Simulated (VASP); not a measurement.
# Ir (Fm-3m) in VASP: single point with LDA

Aim: the single point of Ir with LDA.

Program: VASP 6.6.1. These are calculated values, not measurements. Logs are shortened: lines on timing, memory, paths and dates and some standing lists are left out, and cuts for length are marked.

### Step 1. The cell of the first run

The structure is cubic, space group Fm-3m (No. 225). Conventional cell: a = 3.830 Å, b = 3.830 Å, c = 3.830 Å, α = 90.00°, β = 90.00°, γ = 90.00°. Within 3.6 Å of Ir (site symmetry m-3m) lie 12 Ir at 2.71 Å.

### Step 2. Single point, LDA

Contents of INCAR:

```
SYSTEM = Ir
PREC = Accurate
ENCUT = 560
EDIFF = 1E-6
ISMEAR = 0
SIGMA = 0.1
LREAL = .False.
LASPH = .True.
NELM = 120
ALGO = Normal
ISIF = 2
LWAVE = .False.
LCHARG = .True.
GGA = CA
LELF = .True.
LVHAR = .True.
NBANDS = 14
GGA_COMPAT = .False.
```

Contents of KPOINTS:

```
Automatic mesh
0
Gamma
  8 8 8
  0 0 0
```

Contents of POSCAR:

```
Ir
1.0
    0.0000000000      1.9150000000      1.9150000000
    1.9150000000      0.0000000000      1.9150000000
    1.9150000000      1.9150000000      0.0000000000
Ir
1
Direct
    0.0000000000      0.0000000000      0.0000000000
```

Potentials or basis: VASP PAW LDA potentials, release 64 (Ir_sv_GW).

Started as:

```sh
> cat potpaw_LDA.64/Ir_sv_GW/POTCAR > POTCAR
> mpirun -np 1 vasp_std > vasp.out
```

OUTCAR:

```text
SYSTEM = Ir
   PREC = Accurate
   ENCUT = 560
   EDIFF = 1E-6
   ISMEAR = 0
   LREAL = .False.
   LASPH = .True.
   NELM = 120
   ISIF = 2
   GGA = CA

 ion  position               nearest neighbor table
   1  0.000  0.000  0.000-

  LATTYP: Found a face centered cubic cell.
 ALAT       =     3.8300000000

  Lattice vectors:

 A1 = (   0.0000000000,   1.9150000000,   1.9150000000)
 A2 = (   1.9150000000,   0.0000000000,   1.9150000000)
 A3 = (   1.9150000000,   1.9150000000,   0.0000000000)

Analysis of symmetry for initial positions (statically):
=====================================================================
 Subroutine PRICEL returns:
 Original cell was already a primitive cell.

 Routine SETGRP: Setting up the symmetry group for a
 face centered cubic supercell.

 Subroutine GETGRP returns: Found 48 space group operations
 (whereof 48 operations were pure point group operations)
 out of a pool of 48 trial point group operations.

The static configuration has the point symmetry O_h .

Analysis of symmetry for dynamics (positions and initial velocities):
=====================================================================
 Subroutine PRICEL returns:
 Original cell was already a primitive cell.

 Routine SETGRP: Setting up the symmetry group for a
 face centered cubic supercell.

 Subroutine GETGRP returns: Found 48 space group operations
 (whereof 48 operations were pure point group operations)
 out of a pool of 48 trial point group operations.

The dynamic configuration has the point symmetry O_h .

 Subroutine INISYM returns: Found 48 space group operations
 (whereof 48 operations are pure point group operations),
 and found     1 'primitive' translations

----------------------------------------------------------------------------------------

                                     Primitive cell

  volume of cell :      14.0455

  direct lattice vectors                    reciprocal lattice vectors
     0.000000000  1.915000000  1.915000000    -0.261096606  0.261096606  0.261096606
     1.915000000  0.000000000  1.915000000     0.261096606 -0.261096606  0.261096606
     1.915000000  1.915000000  0.000000000     0.261096606  0.261096606 -0.261096606

  length of vectors
     2.708218972  2.708218972  2.708218972     0.452232587  0.452232587  0.452232587

  position of ions in fractional coordinates (direct lattice)
     0.000000000  0.000000000  0.000000000

  ion indices of the primitive-cell ions
   primitive index   ion index
                 1           1

----------------------------------------------------------------------------------------

 KPOINTS: Automatic mesh

Automatic generation of k-mesh.
 Grid dimensions read from file:
 generate k-points for:    8    8    8

 Generating k-lattice:

  Cartesian coordinates                     Fractional coordinates (reciprocal lattice)
    -0.032637076  0.032637076  0.032637076     0.125000000  0.000000000  0.000000000
     0.032637076 -0.032637076  0.032637076     0.000000000  0.125000000  0.000000000
     0.032637076  0.032637076 -0.032637076     0.000000000  0.000000000  0.125000000

  Length of vectors
     0.056529073  0.056529073  0.056529073

  Shift w.r.t. Gamma in fractional coordinates (k-lattice)
     0.000000000  0.000000000  0.000000000

 Subroutine IBZKPT returns following result:
 ===========================================

 Found     29 irreducible k-points:

 Following reciprocal coordinates:
            Coordinates               Weight
  0.000000  0.000000  0.000000      1.000000
  0.125000  0.000000  0.000000      8.000000
  0.250000  0.000000  0.000000      8.000000
  0.375000  0.000000  0.000000      8.000000
  0.500000  0.000000  0.000000      4.000000
  0.125000  0.125000  0.000000      6.000000
[... 16 lines left out ...]
  0.500000  0.250000  0.125000     48.000000
 -0.375000  0.250000  0.125000     24.000000
 [... further k-points ...]
   k-points           NKPTS =     29   k-points in BZ     NKDIM =     29   number of bands    NBANDS=     14
   number of dos      NEDOS =    301   number of ions     NIONS =      1
   total plane-waves  NPLWV =  13824
   dimension x,y,z NGX =    24 NGY =   24 NGZ =   24
   dimension x,y,z NGXF=    48 NGYF=   48 NGZF=   48
   ions per type =               1
   NGX,Y,Z   is equivalent  to a cutoff of  14.73, 14.73, 14.73 a.u.
   NGXF,Y,Z  is equivalent  to a cutoff of  29.47, 29.47, 29.47 a.u.
 SYSTEM =  Ir
   PREC   = accura    normal or accurate (medium, high low for compatibility)
   ISTART =      0    job   : 0-new  1-cont  2-samecut
   ICHARG =      2    charge: 1-file 2-atom 10-const
   ISPIN  =      1    spin polarized calculation?
   LNONCOLLINEAR =      F non collinear calculations
   LSORBIT =      F    spin-orbit coupling
   LASPH  =      T    aspherical Exc in radial PAW
   ENCUT  =  560.0 eV  41.16 Ry    6.42 a.u.   5.23  5.23  5.23*2*pi/ulx,y,z
   NELM   =    120;   NELMIN=  2; NELMDL= -5     # of ELM steps
   EDIFF  = 0.1E-05   stopping-criterion for ELM
   LREAL  =      F    real-space projection
   EDIFFG = 0.1E-04   stopping-criterion for IOM
   NSW    =      0    number of steps for IOM
   IBRION =     -1    ionic relax: 0-MD 1-quasi-New 2-CG
   NFREE  =      0    steps in history (QN), initial steepest desc. (CG)
   ISIF   =      2    stress and relaxation
   ISYM   =      2    0-nonsym 1-usesym 2-fastsym
   POTIM  = 0.5000    time-step for ionic-motion
   TEBEG  =    0.0;   TEEND  =   0.0 temperature during run
   PSTRESS=    0.0 pullay stress
   NELECT =      17.0000    total number of electrons
   NUPDOWN=      -1.0000    fix difference up-down
   EMIN   =  10.00;   EMAX   =-10.00  energy-range for DOS
   EFERMI =   0.00;   METHOD = LEGACY
   ISMEAR =     0;   SIGMA  =   0.10  broadening in eV -4-tet -1-fermi 0-gaus
   EFERMI_NEDOS =   21; number of points for ismear=-14 and -15
   IALGO  =     38    algorithm
   IMIX   =      4    mixing-type and parameters
     AMIX     =   0.40;   BMIX     =  1.00
     AMIX_MAG =   1.60;   BMIX_MAG =  1.00
  volume/ion in A,a.u.               =      14.05        94.78
  Fermi-wavevector in a.u.,A,eV,Ry     =   1.744666  3.296941 41.414234  3.043860
  Thomas-Fermi vector in A             =   2.816502
   LORBIT       =      0    0 simple, 1 ext, 2 COOP (PROOUT), +10 PAW based schemes
   GGA     = CA    functional components
   LHFCALC =     F    Hartree Fock is set to
   AEXX    =    0.0000 exact exchange contribution
   IVDW    =     0    specifies the selected vdW correction
   LEPSILON=     F    determine dielectric tensor
   LRPA    =     F    only Hartree local field effects (RPA)
 non-spin polarized calculation
 Gauss-broadening in eV      SIGMA  =   0.10
  energy-cutoff  :      560.00
  volume of cell :       14.05
 maximum number of plane-waves:       444
 NGX is ok and might be reduce to    24

 number of electron      17.0000000 magnetization

 Free energy of the ion-electron system (eV)
  ---------------------------------------------------
  ext. energy  EPLUGINS =         0.00000000
  ---------------------------------------------------
  free energy    TOTEN  =       -10.82838171 eV

  energy without entropy =      -10.81944447  energy(sigma->0) =      -10.82391309

 E-fermi :  12.8489     XC(G=0): -14.8299

 val. band max:       12.8027394915   @ k =  -0.3750   0.1250   0.0000
 cond. band min:      12.8633901193   @ k =  -0.3750   0.2500   0.0000
 fundamental gap:      0.0606506278
 Fermi energy:        12.8488683613

 k-point     1 :       0.0000    0.0000    0.0000
  band No.  band energies     occupation
      1     -79.7533      2.00000
      2     -36.4107      2.00000
      3     -36.4107      2.00000
      4     -36.4107      2.00000
      5       1.6326      2.00000
      6       8.8439      2.00000
      7       8.8439      2.00000
      8       8.8439      2.00000
      9      11.6146      2.00000
     10      11.6146      2.00000
     11      26.4099      0.00000
     12      31.9464      0.00000
     13      31.9464      0.00000
     14      31.9464      0.00000

 k-point     2 :       0.1250    0.0000    0.0000
  band No.  band energies     occupation
      1     -79.7438      2.00000
      2     -36.5360      2.00000
      3     -36.4280      2.00000
      4     -36.4280      2.00000
      5       2.3139      2.00000
      6       8.5191      2.00000
      7       9.1106      2.00000
      8       9.1106      2.00000
      9      11.4649      2.00000
     10      11.4649      2.00000
     11      27.5400      0.00000
     12      29.6454      0.00000
     13      33.1057      0.00000
     14      33.1057      0.00000

 k-point     3 :       0.2500    0.0000    0.0000
  band No.  band energies     occupation
      1     -79.7189      2.00000
      2     -36.8295      2.00000
      3     -36.4689      2.00000
      4     -36.4689      2.00000
      5       3.8519      2.00000
      6       8.3458      2.00000
      7       9.3012      2.00000
      8       9.3012      2.00000
      9      11.7786      2.00000
     10      11.7786      2.00000
     11      26.3201      0.00000
     12      29.1626      0.00000
     13      36.0890      0.00000
     14      36.0890      0.00000

 k-point     4 :       0.3750    0.0000    0.0000
  band No.  band energies     occupation
      1     -79.6946      2.00000
      2     -37.1154      2.00000
      3     -36.5099      2.00000
      4     -36.5099      2.00000
      5       4.6014      2.00000
      6       8.9548      2.00000
      7       8.9548      2.00000
      8      10.1178      2.00000
      9      13.0076      0.02478
     10      13.0076      0.02478
     11      22.7619      0.00000
     12      27.0843      0.00000
     13      33.6881      0.00000
     14      33.6881      0.00000

 k-point     5 :       0.5000    0.0000    0.0000
  band No.  band energies     occupation
      1     -79.6837      2.00000
      2     -37.2304      2.00000
      3     -36.5263      2.00000
      4     -36.5263      2.00000
      5       4.6130      2.00000
      6       8.7595      2.00000
      7       8.7595      2.00000
      8      12.0792      2.00000
      9      13.7242      0.00000
     10      13.7242      0.00000
     11      20.1574      0.00000
[... 276 lines left out ...]
 k-point    22 :       0.3750    0.2500    0.1250
  band No.  band energies     occupation
      1     -79.7009      2.00000
      2     -36.9011      2.00000
      3     -36.6224      2.00000
      4     -36.5212      2.00000
      5       5.2633      2.00000
      6       7.1786      2.00000
      7       8.7731      2.00000
      8      10.8822      2.00000
      9      10.9829      2.00000
     10      13.6138      0.00000
     11      27.0276      0.00000
     12      29.8338      0.00000
     13      31.0508      0.00000
     14      32.7672      0.00000

 k-point    23 :       0.5000    0.2500    0.1250
  band No.  band energies     occupation
      1     -79.6812      2.00000
      2     -37.0553      2.00000
      3     -36.7141      2.00000
      4     -36.5699      2.00000
      5       6.0944      2.00000
      6       7.7595      2.00000
      7       8.1424      2.00000
      8      10.5091      2.00000
      9      12.6400      1.99687
     10      15.7228      0.00000
     11      23.0648      0.00000
     12      28.2612      0.00000
     13      29.3022      0.00000
     14      33.9097      0.00000

 k-point    24 :      -0.3750    0.2500    0.1250
  band No.  band energies     occupation
      1     -79.6727      2.00000
      2     -37.1210      2.00000
      3     -36.7426      2.00000
      4     -36.5961      2.00000
      5       6.1043      2.00000
      6       7.5087      2.00000
      7       9.1626      2.00000
      8      10.1877      2.00000
      9      13.3827      0.00000
     10      18.0480      0.00000
     11      19.5015      0.00000
     12      28.3166      0.00000
     13      28.6665      0.00000
     14      32.1079      0.00000

 [... further k-points ...]

------------------------ aborting loop because EDIFF is reached ----------------------------------------

  FORCE on cell =-STRESS in cart. coord.  units (eV):
  Direction    XX          YY          ZZ          XY          YZ          ZX
  --------------------------------------------------------------------------------------
  -------------------------------------------------------------------------------------
  Total       -0.4165139     -0.4165139     -0.4165139      0.0000000     -0.0000000      0.0000000
  in kB      -47.5120442    -47.5120442    -47.5120442      0.0000000     -0.0000000      0.0000000
  external PRESSURE =     -47.5120442 kB  Pullay stress =       0.0000000 kB

 VOLUME and BASIS-vectors are now :
 -----------------------------------------------------------------------------
  energy-cutoff  :      560.00
  volume of cell :       14.05
      direct lattice vectors                 reciprocal lattice vectors
     0.000000000  1.915000000  1.915000000    -0.261096606  0.261096606  0.261096606
     1.915000000  0.000000000  1.915000000     0.261096606 -0.261096606  0.261096606
     1.915000000  1.915000000  0.000000000     0.261096606  0.261096606 -0.261096606

 POSITION                                       TOTAL-FORCE (eV/Angst)
 -----------------------------------------------------------------------------------
      0.00000      0.00000      0.00000        -0.000000     -0.000000     -0.000000
 -----------------------------------------------------------------------------------
    total drift:                               -0.000000      0.000000      0.000000

  FREE ENERGIE OF THE ION-ELECTRON SYSTEM (eV)
  ---------------------------------------------------
  free  energy   TOTEN  =       -10.8283817112 eV

  energy  without entropy=      -10.8194444720  energy(sigma->0) =      -10.82391309
```

It took 7.8 s on 1 thread of AMD EPYC 7R13 (Zen 3), shared host; peak memory 0.11 GiB.

What came out:

```
Free energy            : -10.8284 eV
Pressure               : -4.8 GPa
Band gap on the k mesh : zero (an odd number of electrons rules out a gap without spin polarisation)
```

Levels at points of the mesh, in eV from the Fermi level:
| k point | band 4 | band 5 | band 6 | band 7 | band 8 | band 9 | band 10 | band 11 | band 12 | band 13 |
| --- | --- | --- | --- | --- | --- | --- | --- | --- | --- | --- |
| (0.00, 0.00, 0.00) | -49.26 | -11.22 | -4.00 | -4.00 | -4.00 | -1.23 | -1.23 | 13.56 | 19.10 | 19.10 |
| (0.50, 0.00, 0.00) | -49.38 | -8.24 | -4.09 | -4.09 | -0.77 | 0.88 | 0.88 | 7.31 | 13.24 | 19.09 |
| (0.50, 0.50, 0.00) | -49.57 | -8.03 | -7.49 | 0.87 | 1.45 | 1.45 | 1.68 | 10.60 | 11.47 | 11.47 |

Caveat: the cell stands under tension; spin-orbit coupling is left out, which moves the levels of the heavy elements.

The gap in the log of VASP goes by the Fermi energy; the results here count the filled bands.